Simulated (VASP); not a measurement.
SnH2:

```
Sn H
1.0
     2.66492    0.00000    0.00000
     0.00000    4.38577    0.00000
    -0.10822    0.00000    4.59513
Sn H
1 2
Direct
  0.50000 0.50000 0.50000
  0.00000 0.00000 0.00000
  0.50000 0.00000 0.50000
```

The cell was generated, and may not be a known phase.

```yaml
Program: VASP 6.6.1
Task: relaxation of cell and atoms
Functional: PBE
Potentials_or_basis: VASP PAW PBE potentials, release 64 (Sn_d, H)
Cutoff: 500 eV
k_mesh: 5 × 3 × 3
Occupations: gaussian, width 0.15 eV
Spin: no spin polarisation
```

At the start: pressure -0.8 GPa; volume 17.90 Å³/atom.

Task: How do energy, volume and symmetry change on relaxing?

Result: Over 13 steps the energy falls by 488.9 meV/atom and the volume is 13.15 Å³/atom (-26.6 %); space group P2/m (No. 10, to 0.1 Å) before and after.

Step by step:
| step | energy change (eV) | largest force (eV/Å) | pressure (GPa) | volume (Å³) |
| --- | --- | --- | --- | --- |
| 1 | 0.0000 | 0.0000 | -0.81 | 53.71 |
| 2 | -0.7953 | 0.0000 | -3.59 | 52.59 |
| 3 | -0.8990 | 0.0000 | 3.19 | 47.92 |
| 4 | -1.2307 | 0.0000 | -4.08 | 50.75 |
| 5 | -1.2468 | 0.0000 | -3.33 | 50.29 |
| 6 | -1.2461 | 0.0000 | -3.52 | 50.39 |
| 7 | -1.3161 | 0.0000 | -1.68 | 47.10 |
| 8 | -1.3524 | 0.0000 | 0.82 | 43.83 |
| 9 | -1.3972 | 0.0000 | 0.61 | 42.71 |
| 10 | -1.4327 | 0.0000 | 0.49 | 41.03 |
| 11 | -1.4355 | 0.0000 | 0.51 | 40.43 |
| 12 | -1.4476 | 0.0000 | 0.36 | 40.20 |
| 13 | -1.4666 | 0.0000 | 0.13 | 39.44 |

Final structure:
```yaml
crystal:
  lattice:
    - [3.16849, 0.00000, 0.03191]
    - [0.00000, 3.57742, 0.00000]
    - [-0.08817, 0.00000, 3.47840]
  atoms:
    - { symbol: Sn, position: [0.50000, 0.50000, 0.50000] }
    - { symbol: H, position: [0.00000, 0.00000, 0.00000] }
    - { symbol: H, position: [0.50000, 0.00000, 0.50000] }
```

Caveat: the k points lie up to 0.60 Å⁻¹ apart in the final cell, too coarse for converged energies and pressures of a metal; the volume moved by over 15 % at a fixed basis, so the end points are rough.

The PBE cell relaxation behind this (3 atoms in its input) took 1.8 min on one MPI rank of Intel Xeon (Emerald Rapids). The command was `mpirun -np 1 vasp_std > vasp.out`. The host was shared, so the time is rough.
